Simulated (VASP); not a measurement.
# CaF2 (Fm-3m) in VASP: notebook

CaF2 is run at these levels: PBEsol; tasks: single point.

Program: VASP 6.6.1. These are calculated values, not measurements. Logs are shortened: lines on timing, memory, paths and dates and some standing lists are left out, and cuts for length are marked.

### Step 1. The cell of the first run

The structure is cubic, space group Fm-3m (No. 225). Conventional cell: a = 5.420 Å, b = 5.420 Å, c = 5.420 Å, α = 90.00°, β = 90.00°, γ = 90.00°. Within 3.1 Å of F (site symmetry -43m) lie 4 Ca at 2.35 Å and 6 F at 2.71 Å. Ca (site symmetry m-3m) has 8 F at 2.35 Å within 3.1 Å.

### Step 2. Single point, PBEsol

File INCAR:

```
SYSTEM = CaF2
PREC = Accurate ; ENCUT = 600
EDIFF = 1E-6 ; ISMEAR = 0
SIGMA = 0.02 ; LREAL = .False.
LASPH = .True. ; NELM = 120
ALGO = Normal ; ISIF = 2
LWAVE = .False. ; LCHARG = .False.
GGA = PS ; NBANDS = 46
GGA_COMPAT = .False.
```

File KPOINTS:

```
Automatic mesh
0
Gamma
  9 9 4
  0 0 0
```

File POSCAR:

```
CaF2
1.0
    3.8325187762      0.0000000000      0.0000000000
   -1.9162593881      3.3190586206      0.0000000000
    0.0000000000      0.0000000000      9.3877154000
F Ca
6 3
Direct
    0.0000000000      0.0000000000      0.0000010333
    0.3333333333      0.6666666667      0.1666656333
    0.6666666667      0.3333333333      0.3333343667
    0.0000000000      0.0000000000      0.4999989667
    0.3333333333      0.6666666667      0.6666677000
    0.6666666667      0.3333333333      0.8333323000
    0.6666666667      0.3333333333      0.0833333333
    0.3333333333      0.6666666667      0.4166666667
    0.0000000000      0.0000000000      0.7500000000
```

Potentials or basis: VASP PAW PBE potentials, release 64 (F, Ca_sv).

Command:

```console
$ cat potpaw_PBE.64/F/POTCAR potpaw_PBE.64/Ca_sv/POTCAR > POTCAR
$ mpirun -np 1 vasp_std > vasp.out
```

OUTCAR:

```text
SYSTEM = CaF2
   PREC = Accurate
   ENCUT = 600
   EDIFF = 1E-6
   ISMEAR = 0
   LREAL = .False.
   LASPH = .True.
   NELM = 120
   ISIF = 2
   GGA = PS

 ion  position               nearest neighbor table
   1  0.000  0.000  0.000-   7 2.35   7 2.35   7 2.35   9 2.35
   2  0.333  0.667  0.167-   7 2.35   7 2.35   7 2.35   8 2.35
   3  0.667  0.333  0.333-   8 2.35   8 2.35   8 2.35   7 2.35
   4  0.000  0.000  0.500-   8 2.35   8 2.35   8 2.35   9 2.35
   5  0.333  0.667  0.667-   9 2.35   9 2.35   9 2.35   8 2.35
   6  0.667  0.333  0.833-   9 2.35   9 2.35   9 2.35   7 2.35
   7  0.667  0.333  0.083-   2 2.35   1 2.35   2 2.35   1 2.35   1 2.35   2 2.35   6 2.35   3 2.35

   8  0.333  0.667  0.417-   3 2.35   4 2.35   3 2.35   4 2.35   4 2.35   3 2.35   5 2.35   2 2.35

   9  0.000  0.000  0.750-   5 2.35   6 2.35   5 2.35   6 2.35   6 2.35   5 2.35   1 2.35   4 2.35

  LATTYP: Found a hexagonal cell.
 ALAT       =     3.8325187762
 C/A-ratio  =     2.4494897346

  Lattice vectors:

 A1 = (   3.8325187762,   0.0000000000,   0.0000000000)
 A2 = (  -1.9162593881,   3.3190586206,   0.0000000000)
 A3 = (   0.0000000000,   0.0000000000,   9.3877154000)

Analysis of symmetry for initial positions (statically):
=====================================================================
 Subroutine PRICEL returns following result:

  LATTYP: Found a face centered cubic cell.
 ALAT       =     5.4200000187

  Lattice vectors:

 A1 = (   1.9162593879,  -1.1063528734,  -3.1292384664)
 A2 = (   3.8325187756,   0.0000000003,   0.0000000009)
 A3 = (   1.9162593881,  -3.3190586206,   0.0000000000)

   3 primitive cells build up your supercell.

 Routine SETGRP: Setting up the symmetry group for a
 hexagonal supercell.

 Subroutine GETGRP returns: Found 12 space group operations
 (whereof  6 operations were pure point group operations)
 out of a pool of 24 trial point group operations.

The static configuration has the point symmetry C_3v.
 The point group associated with its full space group is D_3d.

Analysis of symmetry for dynamics (positions and initial velocities):
=====================================================================
 Subroutine PRICEL returns following result:

  LATTYP: Found a face centered cubic cell.
 ALAT       =     5.4200000187

  Lattice vectors:

 A1 = (   1.9162593879,  -1.1063528734,  -3.1292384664)
 A2 = (   3.8325187756,   0.0000000003,   0.0000000009)
 A3 = (   1.9162593881,  -3.3190586206,   0.0000000000)

   3 primitive cells build up your supercell.

 Routine SETGRP: Setting up the symmetry group for a
 hexagonal supercell.

 Subroutine GETGRP returns: Found 12 space group operations
 (whereof  6 operations were pure point group operations)
 out of a pool of 24 trial point group operations.

The dynamic configuration has the point symmetry C_3v.
 The point group associated with its full space group is D_3d.

 Subroutine INISYM returns: Found 12 space group operations
 (whereof  6 operations are pure point group operations),
 and found     3 'primitive' translations

----------------------------------------------------------------------------------------

                                     Primitive cell

  volume of cell :      39.8050

  direct lattice vectors                    reciprocal lattice vectors
     1.916259388 -1.106352873 -3.129238466     0.000000000  0.000000000 -0.319566569
     3.832518776  0.000000000  0.000000001     0.260925010  0.150645125  0.106522190
     1.916259388 -3.319058621  0.000000000     0.000000000 -0.301290250  0.106522190

  length of vectors
     3.832518767  3.832518776  3.832518776     0.319566569  0.319566568  0.319566568

  position of ions in fractional coordinates (direct lattice)
     0.999996900  0.000001033  0.000001033
     0.500003100  0.499998967  0.499998967
     0.750000000  0.750000000  0.750000000

  ion indices of the primitive-cell ions
   primitive index   ion index
                 1           1
                 2           4
                 3           9

----------------------------------------------------------------------------------------

 KPOINTS: Automatic mesh

Automatic generation of k-mesh.
 Grid dimensions read from file:
 generate k-points for:    9    9    4

 Generating k-lattice:

  Cartesian coordinates                     Fractional coordinates (reciprocal lattice)
     0.028991668  0.016738347  0.000000000     0.111111111  0.000000000  0.000000000
     0.000000000  0.033476694  0.000000000     0.000000000  0.111111111  0.000000000
     0.000000000  0.000000000  0.026630547     0.000000000  0.000000000  0.250000000

  Length of vectors
     0.033476694  0.033476694  0.026630547

  Shift w.r.t. Gamma in fractional coordinates (k-lattice)
     0.000000000  0.000000000  0.000000000

 Subroutine IBZKPT returns following result:
 ===========================================

 Found     43 irreducible k-points:

 Following reciprocal coordinates:
            Coordinates               Weight
  0.000000  0.000000  0.000000      1.000000
  0.111111 -0.000000  0.000000      6.000000
  0.222222  0.000000  0.000000      6.000000
  0.333333  0.000000  0.000000      6.000000
  0.444444  0.000000  0.000000      6.000000
  0.111111  0.111111  0.000000      6.000000
[... 16 lines left out ...]
  0.222222  0.111111  0.250000     12.000000
 -0.111111  0.333333  0.250000     12.000000
 [... further k-points ...]
   k-points           NKPTS =     43   k-points in BZ     NKDIM =     43   number of bands    NBANDS=     46
   number of dos      NEDOS =    301   number of ions     NIONS =      9
   total plane-waves  NPLWV =  81920
   dimension x,y,z NGX =    32 NGY =   32 NGZ =   80
   dimension x,y,z NGXF=    64 NGYF=   64 NGZF=  160
   ions per type =               6   3
   NGX,Y,Z   is equivalent  to a cutoff of  13.88, 13.88, 14.17 a.u.
   NGXF,Y,Z  is equivalent  to a cutoff of  27.76, 27.76, 28.33 a.u.
 SYSTEM =  CaF2
   PREC   = accura    normal or accurate (medium, high low for compatibility)
   ISTART =      0    job   : 0-new  1-cont  2-samecut
   ICHARG =      2    charge: 1-file 2-atom 10-const
   ISPIN  =      1    spin polarized calculation?
   LNONCOLLINEAR =      F non collinear calculations
   LSORBIT =      F    spin-orbit coupling
   LASPH  =      T    aspherical Exc in radial PAW
   ENCUT  =  600.0 eV  44.10 Ry    6.64 a.u.   7.65  7.65 18.75*2*pi/ulx,y,z
   NELM   =    120;   NELMIN=  2; NELMDL= -5     # of ELM steps
   EDIFF  = 0.1E-05   stopping-criterion for ELM
   LREAL  =      F    real-space projection
   EDIFFG = 0.1E-04   stopping-criterion for IOM
   NSW    =      0    number of steps for IOM
   IBRION =     -1    ionic relax: 0-MD 1-quasi-New 2-CG
   NFREE  =      0    steps in history (QN), initial steepest desc. (CG)
   ISIF   =      2    stress and relaxation
   ISYM   =      2    0-nonsym 1-usesym 2-fastsym
   POTIM  = 0.5000    time-step for ionic-motion
   TEBEG  =    0.0;   TEEND  =   0.0 temperature during run
   PSTRESS=    0.0 pullay stress
   NELECT =      72.0000    total number of electrons
   NUPDOWN=      -1.0000    fix difference up-down
   EMIN   =  10.00;   EMAX   =-10.00  energy-range for DOS
   EFERMI =   0.00;   METHOD = LEGACY
   ISMEAR =     0;   SIGMA  =   0.02  broadening in eV -4-tet -1-fermi 0-gaus
   EFERMI_NEDOS =   21; number of points for ismear=-14 and -15
   IALGO  =     38    algorithm
   IMIX   =      4    mixing-type and parameters
     AMIX     =   0.40;   BMIX     =  1.00
     AMIX_MAG =   1.60;   BMIX_MAG =  1.00
  volume/ion in A,a.u.               =      13.27        89.54
  Fermi-wavevector in a.u.,A,eV,Ry     =   1.383033  2.613554 26.024965  1.912781
  Thomas-Fermi vector in A             =   2.507669
   LORBIT       =      0    0 simple, 1 ext, 2 COOP (PROOUT), +10 PAW based schemes
   GGA     = PS    functional components
   LHFCALC =     F    Hartree Fock is set to
   AEXX    =    0.0000 exact exchange contribution
   IVDW    =     0    specifies the selected vdW correction
   LEPSILON=     F    determine dielectric tensor
   LRPA    =     F    only Hartree local field effects (RPA)
 non-spin polarized calculation
 Gauss-broadening in eV      SIGMA  =   0.02
  energy-cutoff  :      600.00
  volume of cell :      119.42
 maximum number of plane-waves:      4015
 NGX is ok and might be reduce to    32
   NGX = 15   NGY = 15   NGZ = 37

 number of electron      72.0000003 magnetization

 Free energy of the ion-electron system (eV)
  ---------------------------------------------------
  ext. energy  EPLUGINS =         0.00000000
  ---------------------------------------------------
  free energy    TOTEN  =       -53.71334952 eV

  energy without entropy =      -53.71334952  energy(sigma->0) =      -53.71334952

 E-fermi :  -0.8424     XC(G=0): -10.0175

 val. band max:       -0.9796203587   @ k =   0.4444   0.1111   0.0000
 cond. band min:       6.2665233935   @ k =   0.0000   0.0000   0.0000
 fundamental gap:      7.2461437522
 Fermi energy:        -0.8423846699

 k-point     1 :       0.0000    0.0000    0.0000
  band No.  band energies     occupation
      1     -36.6615      2.00000
      2     -36.6316      2.00000
      3     -36.6316      2.00000
      4     -20.9819      2.00000
      5     -20.9819      2.00000
      6     -20.8413      2.00000
[... 38 lines left out ...]
     45       8.4287      0.00000
     46       9.9426      0.00000

 k-point     2 :       0.1111   -0.0000    0.0000
  band No.  band energies     occupation
      1     -36.6573      2.00000
      2     -36.6291      2.00000
      3     -36.6290      2.00000
      4     -20.9914      2.00000
      5     -20.9777      2.00000
      6     -20.8730      2.00000
[... 38 lines left out ...]
     45       8.7085      0.00000
     46       9.7581      0.00000

 k-point     3 :       0.2222    0.0000    0.0000
  band No.  band energies     occupation
      1     -36.6465      2.00000
      2     -36.6233      2.00000
      3     -36.6222      2.00000
      4     -21.0436      2.00000
      5     -20.9492      2.00000
      6     -20.9402      2.00000
[... 38 lines left out ...]
     45       9.1031      0.00000
     46       9.4504      0.00000

 k-point     4 :       0.3333    0.0000    0.0000
  band No.  band energies     occupation
      1     -36.6330      2.00000
      2     -36.6177      2.00000
      3     -36.6143      2.00000
      4     -21.1282      2.00000
      5     -20.9896      2.00000
      6     -20.9045      2.00000
[... 920 lines left out ...]
     45       9.0077      0.00000
     46       9.5147      0.00000

 k-point    23 :       0.2222    0.1111    0.2500
  band No.  band energies     occupation
      1     -36.6363      2.00000
      2     -36.6239      2.00000
      3     -36.6137      2.00000
      4     -21.0683      2.00000
      5     -20.9751      2.00000
      6     -20.8812      2.00000
[... 38 lines left out ...]
     45       9.2289      0.00000
     46       9.3164      0.00000

 k-point    24 :      -0.1111    0.3333    0.2500
  band No.  band energies     occupation
      1     -36.6356      2.00000
      2     -36.6254      2.00000
      3     -36.6129      2.00000
      4     -20.9976      2.00000
      5     -20.9945      2.00000
      6     -20.9937      2.00000
[... 38 lines left out ...]
     45       9.0175      0.00000
     46       9.4148      0.00000

 [... further k-points ...]
[... 5 lines left out ...]
  --------------------------------------------------------------------------------------
  -------------------------------------------------------------------------------------
  Total        0.1879743      0.1879743      0.1878427      0.0000000      0.0000000      0.0000000
  in kB        2.5220278      2.5220278      2.5202624      0.0000000      0.0000000      0.0000000
  external PRESSURE =       2.5214394 kB  Pullay stress =       0.0000000 kB

 VOLUME and BASIS-vectors are now :
 -----------------------------------------------------------------------------
  energy-cutoff  :      600.00
  volume of cell :      119.42
      direct lattice vectors                 reciprocal lattice vectors
     3.832518776  0.000000000  0.000000000     0.260925010  0.150645125  0.000000000
    -1.916259388  3.319058621  0.000000000     0.000000000  0.301290250  0.000000000
     0.000000000  0.000000000  9.387715400     0.000000000  0.000000000  0.106522190

 POSITION                                       TOTAL-FORCE (eV/Angst)
 -----------------------------------------------------------------------------------
      0.00000      0.00000      0.00001         0.000000      0.000000     -0.000071
     -0.00000      2.21271      1.56461        -0.000000      0.000000      0.000071
      1.91626      1.10635      3.12925         0.000000     -0.000000     -0.000071
      0.00000      0.00000      4.69385        -0.000000     -0.000000      0.000071
     -0.00000      2.21271      6.25849         0.000000      0.000000     -0.000071
      1.91626      1.10635      7.82309        -0.000000     -0.000000      0.000071
      1.91626      1.10635      0.78231         0.000000      0.000000     -0.000000
     -0.00000      2.21271      3.91155         0.000000     -0.000000     -0.000000
      0.00000      0.00000      7.04079         0.000000     -0.000000     -0.000000
 -----------------------------------------------------------------------------------
    total drift:                               -0.000000      0.000000     -0.000004

  FREE ENERGIE OF THE ION-ELECTRON SYSTEM (eV)
  ---------------------------------------------------
  free  energy   TOTEN  =       -53.7133495230 eV

  energy  without entropy=      -53.7133495230  energy(sigma->0) =      -53.71334952
```

Wall time 5.1 min (1 thread of Oxide Virtual Turin-like, shared host); peak memory 0.37 GiB.

Results:

```
Free energy            : -53.7133 eV
Pressure               : 0.3 GPa
Band gap on the k mesh : 7.25 eV
```

Caveat: the PAW data sets were made with another functional, which shifts forces and pressure a little.

(Part 1 of 2 ends here.)
